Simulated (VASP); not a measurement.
Set up this calculation in VASP 6.6.1, as the native input.

| Property | Result |
| --- | --- |
| Task | single point |
| Functional | PBEsol |
| Potentials or basis | VASP PAW PBE potentials, release 64 (Sr_sv, Ca_sv, Ti_sv, O) |
| Cutoff | 520 eV |
| k mesh | 1 × 1 × 1, shifted |
| Occupations | fermi-dirac, width 0.05 eV |
| Spin | collinear spin |
| Dipole correction | no |
| Further INCAR settings | LREAL = Auto; ALGO = Normal; EDIFF = 1e-06; NBANDS = 189; ISYM = 0 |

The structure of Sr8CaTi7O24 (a cell with a defect) lies in POSCAR:

```
Sr8CaTi7O24
1.0
    7.7828210000      0.0000000000      0.0000000000
    0.0000000000      7.7828210000      0.0000000000
    0.0000000000      0.0000000000      7.7828210000
Sr Ca Ti O
8 1 7 24
Direct
    0.9807250000      0.9825080000      0.9880100000
    0.9869290000      0.9876110000      0.5055230000
    0.9793400000      0.5113970000      0.9844130000
    0.9849460000      0.4935400000      0.5041810000
    0.5104590000      0.9835690000      0.9891540000
    0.5042330000      0.9827650000      0.4946900000
    0.5041900000      0.5061300000      0.9809500000
    0.2450580000      0.2452340000      0.2284320000
    0.4861410000      0.4755020000      0.4801250000
    0.2441490000      0.2369990000      0.7400370000
    0.2411400000      0.7410880000      0.2433490000
    0.2438420000      0.7509390000      0.7473250000
    0.7505170000      0.2410090000      0.2390230000
    0.7398220000      0.2426580000      0.7412130000
    0.7438070000      0.7423930000      0.2459480000
    0.7412800000      0.7423700000      0.7393690000
    0.2333740000      0.3472660000      0.9577930000
    0.3090070000      0.2235280000      0.5188000000
    0.2537840000      0.7133130000      0.0019730000
    0.2405670000      0.7896310000      0.5145660000
    0.7926840000      0.2410330000      0.0006820000
    0.7072440000      0.2577990000      0.5074180000
    0.7440240000      0.7548500000      0.9994150000
    0.7609550000      0.7457130000      0.5002140000
    0.9739560000      0.2274380000      0.3158260000
    0.0019160000      0.2481560000      0.7140140000
    0.0008370000      0.7806200000      0.2420740000
    0.9987780000      0.7447610000      0.7607250000
    0.5270100000      0.3148620000      0.2253940000
    0.5067530000      0.2365780000      0.7929530000
    0.5092840000      0.7096590000      0.2628060000
    0.5004280000      0.7611340000      0.7467520000
    0.3174500000      0.9668020000      0.2332820000
    0.2407740000      0.0025820000      0.8027470000
    0.2349270000      0.5228700000      0.3238760000
    0.2613970000      0.5048760000      0.7127290000
    0.7194510000      0.9977730000      0.2512830000
    0.7587260000      0.9963120000      0.7450320000
    0.7863260000      0.5038460000      0.2431460000
    0.7450980000      0.4998090000      0.7561900000
```

One way to write it, as run:

INCAR

```
SYSTEM = Sr8CaTi7O24
ALGO     = Normal         ! electronic algorithm
EDIFF    = 1E-6           ! SCF threshold, eV
ENCUT    = 520            ! plane-wave cutoff, eV
GGA      = PS             ! functional
GGA_COMPAT= .False.      
ISIF     = 2              ! what is computed and relaxed
ISMEAR   = -1             ! smearing method
ISPIN    = 2              ! spin polarisation
ISYM     = 0            
LASPH    = .True.         ! aspherical terms in the spheres
LCHARG   = .False.        ! write CHGCAR
LMAXMIX  = 4              ! l up to which the mixer works
LORBIT   = 11             ! projections on sites
LREAL    = Auto         
LWAVE    = .False.        ! write WAVECAR
MAGMOM   = 0 0 0 0 0 0 0 0.25 0.25 0 0 0 0 0 0 0 0.25 0.25 0 0 0 0 0 0 0.25 0 0 0 0.25 0 0 0 0.25 0 0.25 0 0 0 0 0 ! initial moments
NBANDS   = 189            ! bands
NELM     = 200            ! most SCF steps
PREC     = Accurate       ! precision mode
SIGMA    = 0.05           ! smearing width, eV
```

KPOINTS

```
Automatic mesh
0
Gamma
  1 1 1
  0.25 0.25 0.25
```

Potentials or basis: VASP PAW PBE potentials, release 64 (Sr_sv, Ca_sv, Ti_sv, O).

Launch:

```sh
$ cat potpaw_PBE.64/Sr_sv/POTCAR potpaw_PBE.64/Ca_sv/POTCAR potpaw_PBE.64/Ti_sv/POTCAR potpaw_PBE.64/O/POTCAR > POTCAR
$ mpirun -np 1 vasp_std > vasp.out
```

It gave:

```json
{"Pressure": "9.0 GPa", "Largest force": "0.484 eV/Å", "Band gap on the k mesh": "0.04 eV", "Net moment": "0.00 μB per cell", "Valence electrons inside the program's atomic spheres": "Sr 8.04, 8.05, 8.07, 8.06, 8.34 (each value once); Ca 8.14; Ti 10.49, 10.40, 10.41, 10.43 (each value once); O 5.01, 5.04, 5.03, 5.06, 5.05, 4.96 (each value once)"}
```

Caveat: the PAW data sets were made with another functional, which shifts forces and pressure a little.

It took 69 min on 1 thread of Intel Xeon 8259CL, with other jobs on the host, peak memory 0.97 GiB.
